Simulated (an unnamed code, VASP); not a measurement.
This is a calculation of MoP for the unnamed code.

The input input.yaml:

```yaml
crystal:
  lattice:
    - [3.223, 0.0, 0.0]
    - [-1.6115, 2.7911998764, 0.0]
    - [0.0, 0.0, 3.191]
  atoms:
    - { symbol: Mo, position: [0.0, 0.0, 0.0] }
    - { symbol: P, position: [0.3333333333, 0.6666666667, 0.5] }
kpoints:
  mp_grid: { grid: [10, 10, 8] }
scf:
  occupations: { method: fermi_dirac, width: 0.05 }
hamiltonian:
  xc: pbesol
  pseudopotentials: { kind: all_electron, lapw: { basis_error: 0.001 } }
output:
  forces: true
  stress: true
relax:
  f_tol: 0.005
  max_steps: 60
  cell: {}
```

Potentials or basis: all-electron LAPW, scalar-relativistic.

The run is started by

```bash
$ dft run input.yaml --threads 1 --pin off --max-ram 3072MiB --backend cpu --events-out ev --progress --plain --runs-dir out
```

Set up the same calculation for VASP 6.6.1. Potentials there: VASP PAW PBE potentials, release 64 (Mo_sv, P).

As run (the cutoff follows the program's own potentials):

The input INCAR:

```
SYSTEM = MoP
ALGO = Normal
EDIFF = 1E-7
EDIFFG = -0.005
ENCUT = 500
GGA = PS
GGA_COMPAT = .FALSE.
IBRION = 2
ISIF = 3
ISMEAR = -1
LASPH = .TRUE.
LCHARG = .FALSE.
LREAL = .FALSE.
LWAVE = .FALSE.
NELM = 120
NELMIN = 4
NSW = 80
PREC = Accurate
SIGMA = 0.05
```

File KPOINTS:

```
k-points
0
G
  10 10 8
  0 0 0
```

POSCAR

```
MoP
1.0
    3.2230000000      0.0000000000      0.0000000000
   -1.6115000000      2.7911998764      0.0000000000
    0.0000000000      0.0000000000      3.1910000000
Mo P
1 1
Direct
    0.0000000000      0.0000000000      0.0000000000
    0.3333333333      0.6666666667      0.5000000000
```

Potentials or basis: VASP PAW PBE potentials, release 64 (Mo_sv, P).

Run with:

```console
$ cat potpaw_PBE.64/Mo_sv/POTCAR potpaw_PBE.64/P/POTCAR > POTCAR
$ mpirun -np 1 vasp_std > vasp.out
```

Both were run:

|  | VASP | unnamed code | unnamed code less VASP |
| --- | --- | --- | --- |
| relaxed volume (Å³/atom) | 14.14 | 14.12 | -0.017 |
| relaxed length of the cell vector where the two differ most in proportion (Å) | 3.208 | 3.207 | -0.0013 |

VASP's potentials were made for PBE, not for PBEsol. The unnamed code ran all-electron here, and VASP with PAW potentials.

Run times:

- unnamed code: 115 s of wall time on 1 thread of an Arm Neoverse N1, started by `dft run input.yaml --threads 1 --pin off --max-ram 3072MiB --backend cpu --events-out ev --progress --plain --runs-dir out`.

Each time is that of a single run on a host shared with other jobs, which can slow it. The unnamed code's time covers its whole relaxation, of 5 steps. The unnamed code was a development build.
